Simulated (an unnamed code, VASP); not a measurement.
## AgI2: VASP beside the unnamed code

INCAR

```
  PREC = Accurate
  ENCUT = 520
  EDIFF = 1E-6
  ISMEAR = -1
  SIGMA = 0.1
  LREAL = F
  LASPH = T
  NELM = 60
  ALGO = Normal
  ISIF = 2
  LWAVE = F
  LCHARG = T
  GGA = PE
  LELF = T
  LVHAR = T
  NBANDS = 34
```

The input KPOINTS:

```
regular mesh
0
Gamma
  7 7 5
```

File POSCAR:

```
AgI2
1.0
    2.8587560000      4.9515090000      0.0000000000
   -2.8587560000      4.9515090000      0.0000000000
    0.0000000000      0.0000000000      7.1323280000
Ag I
2 4
Direct
    0.3333000000      0.3334000000      0.2500000000
    0.6666000000      0.6667000000      0.7500000000
    0.3333000000      0.3334000000      0.7500000000
    0.6666000000      0.6667000000      0.2500000000
    0.0000000000      0.0000000000      0.0000000000
    0.0000000000      0.0000000000      0.5000000000
```

Input for the unnamed code:

```yaml
crystal:
  lattice:
    - [2.858756, 4.951509, 0.0]
    - [-2.858756, 4.951509, 0.0]
    - [0.0, 0.0, 7.132328]
  atoms:
    - { symbol: Ag, position: [0.3333, 0.3334, 0.25] }
    - { symbol: Ag, position: [0.6666, 0.6667, 0.75] }
    - { symbol: I, position: [0.3333, 0.3334, 0.75] }
    - { symbol: I, position: [0.6666, 0.6667, 0.25] }
    - { symbol: I, position: [0.0, 0.0, 0.0] }
    - { symbol: I, position: [0.0, 0.0, 0.5] }
  symmetry: { tolerance: 0.0003 }
kpoints:
  mp_grid: { grid: [7, 7, 5], shift: [0, 0, 0] }
  band_path:
    path:
      - [0.0, 0.0, 0.0]
      - [0.49999998, -8.0e-08, 0.0]
      - [0.66666658, 0.33333321, 0.0]
      - [0.0, 0.0, 0.0]
      - [0.0, 0.0, 0.5]
      - [0.49999998, -8.0e-08, 0.5]
      - [0.66666658, 0.33333321, 0.5]
      - [0.0, 0.0, 0.5]
    npoints: 7
magnetization:
  spin_polarized: false
scf:
  occupations: { method: fermi_dirac }
  lower_state_search: "off"
  max_iter: 200
hamiltonian:
  pseudopotentials: { kind: paw }
  xc: pbe
basis:
  ecutwfc: 420
  fft_grid_basis: typed
output:
  forces: true
  stress: true
  eigenvalues: true
  bader: true
  populations: true
  elf: true
  write_potential: true
  volumetric_format: npy
  dos:
    e_range: [-12, 8]
    de: 0.05
    projected: { site_lists: { Ag: [Ag], I: [I] } }
checkpoint:
  read: saved_state
```

Alike in both runs: task single point; functional PBE; k mesh 7 × 7 × 5; no spin polarisation.

|  | VASP | unnamed code |
| --- | --- | --- |
| version | VASP 6.6.1 | unnamed code |
| potentials or method | VASP PAW PBE potentials, release 64 (Ag, I), cutoff 520 eV | PAW plane waves |
| occupations | fermi-dirac, width 0.1 eV | fermi-dirac |
| valence electrons in the cell | 50 | 106 |

|  | VASP | unnamed code | unnamed code less VASP |
| --- | --- | --- | --- |
| pressure (GPa) | -1.5 | -1.5 | +0.02 |
| traceless stress, the component that is largest in VASP (GPa) | -0.51 | -0.51 | +0.009 |

VASP's potentials hold 50 valence electrons a cell and the unnamed code's 106, so a difference there can come from the potentials and not from the codes. The unnamed code's warnings: structure snapped to symmetry.

Neither program's run includes spin-orbit coupling.
